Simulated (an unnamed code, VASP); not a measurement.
## One calculation of Si, two programs

```
Si
1.0
    -3.46610    3.46610    3.07235
     3.46610   -3.46610    3.07235
     3.46610    3.46610   -3.07235
Si
8
Cartesian
  0.7031 0.7031 0.6232
  -0.7031 2.7630 0.6232
  0.7031 -0.7031 2.4491
  2.7630 0.7031 -0.6232
  2.7630 2.7630 2.4491
  0.7031 4.1692 -0.6232
  -0.7031 0.7031 3.6956
  4.1692 -0.7031 0.6232
```

Alike in both runs: task single point; functional PBE; k mesh 10 × 10 × 10; occupations gaussian, width 0.15 eV; no spin polarisation.

|  | VASP | unnamed code |
| --- | --- | --- |
| version | VASP 6.6.1 | unnamed code |
| potentials or method | VASP PAW PBE potentials, release 64 (Si) | scalar-relativistic, plane waves, PAW |
| plane-wave cutoff (eV) | 520 | 420 |
| valence electrons in the cell | 32 | 32 |

```csv
,VASP,unnamed code,unnamed code less VASP
gap on the k mesh at the Fermi level (eV),none,none,-
pressure (GPa),0.3,0.4,+0.07
"traceless stress, the component that is largest in VASP (GPa)",9.92,9.91,-0.003
rms of the force components (eV/Å),0.427,0.428,+0.0012
```

Atom by atom the forces differ by 0.001 eV/Å (rms over components). A gap of «none» marks a metal or a gap that the smearing closes.

Run times:

- unnamed code: 13 s of wall time on 4 threads of an Intel Xeon Platinum 8488C (Sapphire Rapids), started by `dft run input.yaml --threads 4 --pin off --max-ram 8192MiB --backend cpu --events-out ev --progress --plain --runs-dir out`.

Each time is that of a single run on a shared host, so it is rough. A time includes anything else that the run computed. The unnamed code was a development build.
